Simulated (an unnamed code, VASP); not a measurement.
One calculation of InP3, two programs

Contents of POSCAR:

```
InP3
1.0
    3.4421790460      1.9873429988      3.3692519481
   -3.4421790460      1.9873429988      3.3692519481
    0.0000000000     -3.9746859977      3.3692519481
In P
2 6
Direct
    0.2702520051      0.2702520051      0.2702520051
    0.7297479949      0.7297479949      0.7297479949
    0.7982893833      0.2446976833      0.7982893833
    0.7982893833      0.7982893833      0.2446976833
    0.2446976833      0.7982893833      0.7982893833
    0.2017106167      0.7553023167      0.2017106167
    0.7553023167      0.2017106167      0.2017106167
    0.2017106167      0.2017106167      0.7553023167
```

Contents of INCAR.step1:

```
PREC = Accurate ; ENCUT = 550
ISMEAR = 0 ; SIGMA = 0.15
LREAL = False ; LASPH = True
NELM = 120 ; NBANDS = 38
GGA = PE ; ALGO = Normal
EDIFF = 1E-5 ; LWAVE = True
LCHARG = False ; GGA_COMPAT = False
```

The input INCAR.step2:

```
PREC = Accurate ; ENCUT = 550
EDIFF = 1E-6 ; ISMEAR = 0
SIGMA = 0.15 ; LREAL = False
LASPH = True ; NELM = 120
ALGO = Normal ; ISIF = 2
LWAVE = False ; LCHARG = False
METAGGA = R2SCAN ; LMIXTAU = True
NBANDS = 38 ; ISTART = 1
GGA_COMPAT = False
```

File KPOINTS:

```
regular mesh
0
Gamma
  6 6 6
```

Input for the unnamed code:

```yaml
crystal:
  lattice:
    - [3.442179046, 1.9873429988, 3.3692519481]
    - [-3.442179046, 1.9873429988, 3.3692519481]
    - [0.0, -3.9746859977, 3.3692519481]
  atoms:
    - { symbol: In, position: [0.2702520051, 0.2702520051, 0.2702520051] }
    - { symbol: In, position: [0.7297479949, 0.7297479949, 0.7297479949] }
    - { symbol: P, position: [0.7982893833, 0.2446976833, 0.7982893833] }
    - { symbol: P, position: [0.7982893833, 0.7982893833, 0.2446976833] }
    - { symbol: P, position: [0.2446976833, 0.7982893833, 0.7982893833] }
    - { symbol: P, position: [0.2017106167, 0.7553023167, 0.2017106167] }
    - { symbol: P, position: [0.7553023167, 0.2017106167, 0.2017106167] }
    - { symbol: P, position: [0.2017106167, 0.2017106167, 0.7553023167] }
basis:
  ecutwfc: 500
kpoints:
  mp_grid: { grid: [6, 6, 6] }
hamiltonian:
  xc: r2scan
scf:
  occupations: { method: gaussian, width: 0.15 }
output:
  forces: true
  stress: true
  eigenvalues: true
```

Change from the starting cell: strain -0.080 along x and y, +0.000 along z, atoms carried along.

Alike in both runs: task single point; functional r2SCAN; k mesh 6 × 6 × 6; occupations gaussian, width 0.15 eV; no spin polarisation.

|  | VASP | unnamed code |
| --- | --- | --- |
| version | VASP 6.6.1 | unnamed code |
| potentials or method | VASP PAW PBE potentials, release 64 (In_d, P) | scalar-relativistic, plane waves, PAW |
| plane-wave cutoff (eV) | 550 | 500 |
| valence electrons in the cell | 56 | 56 |

|  | VASP | unnamed code | unnamed code less VASP |
| --- | --- | --- | --- |
| gap on the k mesh at the Fermi level (eV) | none | none | - |
| pressure (GPa) | 22.1 | 22.7 | +0.61 |
| traceless stress, the component that is largest in VASP (GPa) | -11.02 | -11.09 | -0.068 |
| rms of the force components (eV/Å) | 0.895 | 0.980 | +0.0850 |

VASP's potentials were made for PBE, not for r2SCAN. Atom by atom the forces differ by 0.087 eV/Å (rms over components). A gap of «none» marks a metal or a gap that the smearing closes.

Time and hardware:

|  | unnamed code | VASP |
| --- | --- | --- |
| wall time | 14 s | not given |
| run on | 2 threads | 1 core |
| processor | Arm Neoverse V1 | Intel Xeon 6975P-C (Granite Rapids) |
| launch command | `dft run input.yaml --threads 2 --pin off --max-ram 5120MiB --backend cpu --events-out ev --progress --plain --runs-dir out` | `mpirun -np 1 vasp_std > vasp.out` |

Each time is that of a single run on a host shared with other jobs, which can slow it. A time includes anything else that the run computed. The unnamed code was a development build.
